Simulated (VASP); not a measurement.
# ZnS (P6_3mc) in VASP: further runs

ZnS is run at these levels: PBE0, HF; tasks: single point.

Everything below comes from runs of VASP 6.6.1. Logs are shortened: lines on timing, memory, paths and dates and some standing lists are left out, and cuts for length are marked.

**1. The cell of the first run**

The structure is hexagonal, space group P6_3mc (No. 186). Conventional cell: a = 3.782 Å, b = 3.782 Å, c = 6.208 Å, α = 90.00°, β = 90.00°, γ = 120.00°. Within 3.1 Å of Zn (site symmetry 3m) lie 4 S at 2.32 Å. S (site symmetry 3m) has 4 Zn at 2.32 Å within 3.1 Å.

**2. Single point, PBE0**

The input, POSCAR:

```
ZnS
1.0
    3.7818726706      0.0000000000      0.0000000000
   -1.8909363353      3.2751978066      0.0000000000
    0.0000000000      0.0000000000      6.2080862171
Zn S
2 2
Direct
    0.3333333333      0.6666666667      0.0004882067
    0.6666666667      0.3333333333      0.5004882067
    0.3333333333      0.6666666667      0.3745117933
    0.6666666667      0.3333333333      0.8745117933
```

The input, INCAR.step1:

```
SYSTEM = ZnS
  PREC = Accurate
  ENCUT = 520
  EDIFF = 1E-5
  ISMEAR = 0
  SIGMA = 0.01
  LREAL = .False.
  LASPH = .True.
  NELM = 80
  ALGO = Normal
  ISIF = 2
  LWAVE = .True.
  LCHARG = .False.
  NBANDS = 26
  GGA = PE
  KPAR = 4
```

The input, INCAR.step2:

```
SYSTEM = ZnS
  PREC = Accurate
  ENCUT = 520
  EDIFF = 1E-6
  ISMEAR = 0
  SIGMA = 0.01
  LREAL = .False.
  LASPH = .True.
  NELM = 80
  ALGO = Normal
  ISIF = 2
  LWAVE = .False.
  LCHARG = .False.
  GGA = PE
  LHFCALC = .True.
  AEXX = 0.25
  PRECFOCK = Normal
  NBANDS = 26
  ISTART = 1
  KPAR = 4
```

The input, KPOINTS:

```
Automatic mesh
0
Gamma
  6 6 4
  0 0 0
```

Potentials or basis: VASP PAW PBE potentials, release 64 (Zn, S).

The run is started by

```sh
> cat potpaw_PBE.64/Zn/POTCAR potpaw_PBE.64/S/POTCAR > POTCAR
> cp INCAR.step1 INCAR
> mpirun -np 4 vasp_std > vasp.out
> cp INCAR.step2 INCAR
> mpirun -np 4 vasp_std > vasp.out
```

OUTCAR:

```text
SYSTEM = ZnS
   PREC = Accurate
   ENCUT = 520
   EDIFF = 1E-6
   ISMEAR = 0
   LREAL = .False.
   LASPH = .True.
   NELM = 80
   ISIF = 2
   GGA = PE
   LHFCALC = .True.
   AEXX = 0.25
   PRECFOCK = Normal
   ISTART = 1

 ion  position               nearest neighbor table
   1  0.333  0.667  0.000-   4 2.32   4 2.32   4 2.32   3 2.32
   2  0.667  0.333  0.500-   3 2.32   3 2.32   3 2.32   4 2.32
   3  0.333  0.667  0.375-   2 2.32   2 2.32   2 2.32   1 2.32
   4  0.667  0.333  0.875-   1 2.32   1 2.32   1 2.32   2 2.32

  LATTYP: Found a hexagonal cell.
 ALAT       =     3.7818726706
 C/A-ratio  =     1.6415376079

  Lattice vectors:

 A1 = (   3.7818726706,   0.0000000000,   0.0000000000)
 A2 = (  -1.8909363353,   3.2751978066,   0.0000000000)
 A3 = (   0.0000000000,   0.0000000000,   6.2080862171)

Analysis of symmetry for initial positions (statically):
=====================================================================
 Subroutine PRICEL returns:
 Original cell was already a primitive cell.

 Routine SETGRP: Setting up the symmetry group for a
 hexagonal supercell.

 Subroutine GETGRP returns: Found 12 space group operations
 (whereof  6 operations were pure point group operations)
 out of a pool of 24 trial point group operations.

The static configuration has the point symmetry C_3v.
 The point group associated with its full space group is C_6v.

Analysis of symmetry for dynamics (positions and initial velocities):
=====================================================================
 Subroutine PRICEL returns:
 Original cell was already a primitive cell.

 Routine SETGRP: Setting up the symmetry group for a
 hexagonal supercell.

 Subroutine GETGRP returns: Found 12 space group operations
 (whereof  6 operations were pure point group operations)
 out of a pool of 24 trial point group operations.

The dynamic configuration has the point symmetry C_3v.
 The point group associated with its full space group is C_6v.

 Subroutine INISYM returns: Found 12 space group operations
 (whereof  6 operations are pure point group operations),
 and found     1 'primitive' translations

----------------------------------------------------------------------------------------

                                     Primitive cell

  volume of cell :      76.8957
[... 94 lines left out ...]
   NFREE  =      0    steps in history (QN), initial steepest desc. (CG)
   ISIF   =      2    stress and relaxation
   ISYM   =      3    0-nonsym 1-usesym 2-fastsym
   POTIM  = 0.5000    time-step for ionic-motion
   TEBEG  =    0.0;   TEEND  =   0.0 temperature during run
   PSTRESS=    0.0 pullay stress
   NELECT =      36.0000    total number of electrons
   NUPDOWN=      -1.0000    fix difference up-down
   EMIN   =  10.00;   EMAX   =-10.00  energy-range for DOS
   EFERMI =   0.00;   METHOD = LEGACY
   ISMEAR =     0;   SIGMA  =   0.01  broadening in eV -4-tet -1-fermi 0-gaus
   EFERMI_NEDOS =   21; number of points for ismear=-14 and -15
   IALGO  =     38    algorithm
   IMIX   =      1    mixing-type and parameters
     AMIX     =   0.40;   BMIX     =  1.00
     AMIX_MAG =   1.60;   BMIX_MAG =  1.00
  volume/ion in A,a.u.               =      19.22       129.73
  Fermi-wavevector in a.u.,A,eV,Ry     =   1.271184  2.402189 21.985759  1.615908
  Thomas-Fermi vector in A             =   2.404130
   LORBIT       =      0    0 simple, 1 ext, 2 COOP (PROOUT), +10 PAW based schemes
   GGA     = PE    functional components
   LHFCALC =     T    Hartree Fock is set to
   PRECFOCK=normal    Normal, Fast or Accurate (Low or Medium for compatibility)
   ENCUT4O =  -1.0   cutoff for four orbital integrals eV
   NKREDX  =     1    reduce k-point grid by
   NKREDY  =     1    reduce k-point grid by
   NKREDZ  =     1    reduce k-point grid by
   AEXX    =    0.2500 exact exchange contribution
   HFSCREEN=    0.0000 screening length (either q_TF or 0.3 A-1)
   HFSCREENC=   0.0000 screening length for correlation (either q_TF or 0.3 A-1)
   ENCUTFOCK=  -1.0 apply spherical cutoff to Coloumb kernel
   IVDW    =     0    specifies the selected vdW correction
   LEPSILON=     F    determine dielectric tensor
   LRPA    =     F    only Hartree local field effects (RPA)
 non-spin polarized calculation
 Gauss-broadening in eV      SIGMA  =   0.01
  energy-cutoff  :      520.00
  volume of cell :       76.90
 maximum number of plane-waves:      2080
  NGX = 24; NGY = 24; NGZ = 36

 number of electron      35.9999970 magnetization

 Free energy of the ion-electron system (eV)
  ---------------------------------------------------
  ext. energy  EPLUGINS =         0.00000000
  ---------------------------------------------------
  free energy    TOTEN  =       -17.84250268 eV

  energy without entropy =      -17.84250268  energy(sigma->0) =      -17.84250268

 E-fermi :   1.3249     XC(G=0):  -7.6819

 val. band max:        1.2737251894   @ k =   0.0000   0.0000   0.0000
 cond. band min:       5.4796855611   @ k =   0.0000   0.0000   0.0000
 fundamental gap:      4.2059603717
 Fermi energy:         1.3249433016

 k-point     1 :       0.0000    0.0000    0.0000
  band No.  band energies     occupation
      1     -13.3400      2.00000
      2     -12.2948      2.00000
      3      -6.7316      2.00000
      4      -6.7150      2.00000
      5      -6.7150      2.00000
      6      -6.6329      2.00000
[... 598 lines left out ...]
     25      13.0504      0.00000
     26      13.0504      0.00000

------------------------ aborting loop because EDIFF is reached ----------------------------------------

  FORCE on cell =-STRESS in cart. coord.  units (eV):
  Direction    XX          YY          ZZ          XY          YZ          ZX
  --------------------------------------------------------------------------------------
  -------------------------------------------------------------------------------------
  Total        1.4026550      1.4026550      1.3641410      0.0000000      0.0000000      0.0000000
  in kB       29.2253192     29.2253192     28.4228532      0.0000000      0.0000000      0.0000000
  external PRESSURE =      28.9578306 kB  Pullay stress =       0.0000000 kB

 VOLUME and BASIS-vectors are now :
 -----------------------------------------------------------------------------
  energy-cutoff  :      520.00
  volume of cell :       76.90
      direct lattice vectors                 reciprocal lattice vectors
     3.781872671  0.000000000  0.000000000     0.264419267  0.152662535  0.000000000
    -1.890936335  3.275197807  0.000000000     0.000000000  0.305325070  0.000000000
     0.000000000  0.000000000  6.208086217     0.000000000  0.000000000  0.161080237

 POSITION                                       TOTAL-FORCE (eV/Angst)
 -----------------------------------------------------------------------------------
     -0.00000      2.18347      0.00303        -0.000000      0.000000     -0.005052
      1.89094      1.09173      3.10707        -0.000000     -0.000000     -0.005052
     -0.00000      2.18347      2.32500         0.000000      0.000000      0.005052
      1.89094      1.09173      5.42904         0.000000      0.000000      0.005052
 -----------------------------------------------------------------------------------
    total drift:                               -0.000001     -0.000022      0.000749

  FREE ENERGIE OF THE ION-ELECTRON SYSTEM (eV)
  ---------------------------------------------------
  free  energy   TOTEN  =       -17.8425026763 eV

  energy  without entropy=      -17.8425026763  energy(sigma->0) =      -17.84250268
```

It took 30 min on 4 MPI ranks of AMD EPYC 9R45 (Zen 5), shared host; peak memory 0.23 GiB.

Results:

```yaml
Free_energy: -17.8425 eV
Pressure: 2.9 GPa
Largest_force: 0.005 eV/Å
Band_gap_on_the_k_mesh: 4.21 eV
```

Forces on the atoms (eV/Å):
```
Zn   0.000  0.000 -0.005
Zn   0.000  0.000 -0.005
S    0.000  0.000  0.005
S    0.000  0.000  0.005
```

Caveat: the PAW data sets were made with another functional, which shifts forces and pressure a little.

**3. Single point, HF**

POSCAR is that of step 2.

The input, INCAR.step1:

```
SYSTEM = ZnS
ALGO     = Normal         ! electronic algorithm
EDIFF    = 1E-5           ! SCF threshold, eV
ENCUT    = 520            ! plane-wave cutoff, eV
GGA      = PE             ! functional
ISIF     = 2              ! what is computed and relaxed
ISMEAR   = 0              ! smearing method
KPAR     = 4            
LASPH    = .True.         ! aspherical terms in the spheres
LCHARG   = .False.        ! write CHGCAR
LREAL    = .False.        ! projectors in reciprocal space
LWAVE    = .True.         ! write WAVECAR
NBANDS   = 26             ! bands
NELM     = 80             ! most SCF steps
PREC     = Accurate       ! precision mode
SIGMA    = 0.01           ! smearing width, eV
```

The input, INCAR.step2:

```
SYSTEM = ZnS
AEXX     = 1.0            ! exact-exchange fraction
AGGAC    = 0.0          
ALDAC    = 0.0          
ALGO     = Normal         ! electronic algorithm
EDIFF    = 1E-6           ! SCF threshold, eV
ENCUT    = 520            ! plane-wave cutoff, eV
GGA      = PE             ! functional
ISIF     = 2              ! what is computed and relaxed
ISMEAR   = 0              ! smearing method
ISTART   = 1            
KPAR     = 4            
LASPH    = .True.         ! aspherical terms in the spheres
LCHARG   = .False.        ! write CHGCAR
LHFCALC  = .True.         ! exact exchange
LREAL    = .False.        ! projectors in reciprocal space
LWAVE    = .False.        ! write WAVECAR
NBANDS   = 26             ! bands
NELM     = 80             ! most SCF steps
PREC     = Accurate       ! precision mode
PRECFOCK = Normal       
SIGMA    = 0.01           ! smearing width, eV
```

The input, KPOINTS:

```
k-points
0
Gamma
  6 6 4
  0 0 0
```

Potentials or basis: VASP PAW PBE potentials, release 64 (Zn, S).

The run is started by

```sh
> cat potpaw_PBE.64/Zn/POTCAR potpaw_PBE.64/S/POTCAR > POTCAR
> cp INCAR.step1 INCAR
> mpirun -np 4 vasp_std > vasp.out
> cp INCAR.step2 INCAR
> mpirun -np 4 vasp_std > vasp.out
```

It took 42 min on 4 MPI ranks of AMD EPYC 9R45 (Zen 5), shared host; peak memory 0.23 GiB.

Results (log left out):

```
Free energy            : -27.1782 eV
Pressure               : 10.9 GPa
Largest force          : 0.006 eV/Å
Band gap on the k mesh : 10.45 eV
```

Forces on the atoms (eV/Å):
```
Zn   0.000  0.000 -0.006
Zn   0.000  0.000 -0.006
S    0.000  0.000  0.006
S    0.000  0.000  0.006
```

Stress tensor (GPa, compression positive):
```
10.98  0.00  0.00
 0.00 10.98  0.00
 0.00  0.00 10.86
```

Levels at points of the mesh, in eV from the valence-band top:
```
           k point  band 14  band 15  band 16  band 17  band 18  band 19  band 20  band 21  band 22  band 23
(0.00, 0.00, 0.00)    -1.15    -1.15    -0.10     0.00     0.00    10.45    11.35    14.66    14.66    14.98
(0.50, 0.00, 0.00)    -5.26    -4.17    -2.83    -2.11    -1.12    11.32    12.53    12.69    15.14    16.61
(0.00, 0.00, 0.50)    -3.72    -0.60    -0.60    -0.60    -0.60    11.93    11.93    15.13    15.13    15.13
(0.50, 0.00, 0.50)    -6.40    -2.06    -2.06    -2.05    -2.05    11.26    11.26    13.25    13.25    17.66
```

Caveat: the cell stands under pressure; the PAW data sets were made with another functional, which shifts forces and pressure a little.
